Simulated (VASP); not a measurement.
Input of a VASP 6.6.1 run:

INCAR

```
SYSTEM = Ga
ALGO     = Normal         ! electronic algorithm
EDIFF    = 1E-6           ! SCF threshold, eV
ENCUT    = 520            ! plane-wave cutoff, eV
GGA      = PE             ! functional
ISIF     = 2              ! what is computed and relaxed
ISMEAR   = -1             ! smearing method
LASPH    = .TRUE.         ! aspherical terms in the spheres
LCHARG   = .FALSE.        ! write CHGCAR
LREAL    = .FALSE.        ! projectors in reciprocal space
LWAVE    = .FALSE.        ! write WAVECAR
NBANDS   = 12             ! bands
NELM     = 60             ! most SCF steps
PREC     = Accurate       ! precision mode
SIGMA    = 0.08           ! smearing width, eV
```

KPOINTS

```
k-points
0
G
  16 16 16
  0 0 0
```

POSCAR

```
Ga
1.0
    2.7530674529      0.0000000000      0.0000000000
    0.0000000000      2.7530674529      0.0000000000
    0.0000000000      0.0000000000      2.7530674529
Ga
1
Direct
    0.0000000000      0.0000000000      0.0000000000
```

Potentials or basis: VASP PAW PBE potentials, release 64 (Ga_d).

The run is started by

```console
$ cat potpaw_PBE.64/Ga_d/POTCAR > POTCAR
$ mpirun -np 1 vasp_std > vasp.out
```

**Question.** Estimate the pressure.

**Answer.** -1.6 GPa.

Run time: the PBE single point behind this took 9.3 s of wall time on one MPI rank of Intel Xeon 6975P-C (Granite Rapids). The host was shared, so the time is rough.
